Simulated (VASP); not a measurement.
Here is a VASP 6.6.1 calculation.

The input INCAR:

```
  PREC = Accurate
  ENCUT = 520
  EDIFF = 1E-7
  ISMEAR = -1
  SIGMA = 0.01
  LREAL = Auto
  LASPH = True
  NELM = 100
  ALGO = Normal
  ISIF = 2
  LWAVE = False
  LCHARG = False
  GGA = PE
  NBANDS = 180
  NELECT = 312.0
```

The input KPOINTS:

```
Automatic mesh
0
Gamma
  3 3 2
```

The input POSCAR:

```
Zn12SF23
1.0
    4.7048000000      4.7048000000      0.0000000000
   -4.7048000000      4.7048000000      0.0000000000
    0.0000000000      0.0000000000      9.4014000000
Zn S F
12 1 23
Direct
   -0.0224852182      0.0000000000      0.0000000000
   -0.0032666127      0.0000000000      0.3338945151
   -0.0032666127      0.0000000000      0.6661054849
    0.5020880528      0.5000000000      0.0000000000
    0.5116645538      0.5000000000      0.3349533564
    0.5116645538      0.5000000000      0.6650466436
    0.5033845517      0.0000000000      0.1746112440
    0.4914989459      0.0000000000      0.5000000000
    0.5033845517      0.0000000000      0.8253887560
   -0.0009722879      0.5000000000      0.1680070267
    0.0186882619      0.5000000000      0.5000000000
   -0.0009722879      0.5000000000      0.8319929733
    0.2912935322      0.0000000000      0.0000000000
    0.2956324379      0.0000000000      0.3411447178
    0.2956324379      0.0000000000      0.6588552822
    0.8081233553      0.5000000000      0.0000000000
    0.8114731580      0.5000000000      0.3448137390
    0.8114731580      0.5000000000      0.6551862610
    0.5272725791      0.3097737744      0.1721746056
    0.4954820659      0.3033968673      0.5000000000
    0.5272725791      0.3097737744      0.8278253944
   -0.0313497553      0.7944565461      0.1807960389
    0.0019821106      0.8027469257      0.5000000000
   -0.0313497553      0.7944565461      0.8192039611
    0.7017595475      0.0000000000      0.0000000000
    0.6909141636      0.0000000000      0.3400238016
    0.6909141636      0.0000000000      0.6599761984
    0.1999637413      0.5000000000      0.0000000000
    0.2063951020      0.5000000000      0.3300716207
    0.2063951020      0.5000000000      0.6699283793
    0.5272725791      0.6902262256      0.1721746056
    0.4954820659      0.6966031327      0.5000000000
    0.5272725791      0.6902262256      0.8278253944
   -0.0313497553      0.2055434539      0.1807960389
    0.0019821106      0.1972530743      0.5000000000
   -0.0313497553      0.2055434539      0.8192039611
```

Potentials or basis: VASP PAW PBE potentials, release 64 (Zn, S, F).

The run is started by

```console
$ cat potpaw_PBE.64/Zn/POTCAR potpaw_PBE.64/S/POTCAR potpaw_PBE.64/F/POTCAR > POTCAR
$ mpirun -np 1 vasp_std > vasp.out
```

(1) What does it give for the largest force?

Results:

(1) 0.149 eV/Å.

Caveat: the cell carries a net charge on a neutralising background, which shifts energy and pressure.

Timing: the PBE single point behind this (36 atoms in its input) took 19 min (wall time) on one MPI rank of Intel Xeon 6975P-C (Granite Rapids). The host was shared with other jobs, which can slow a run.
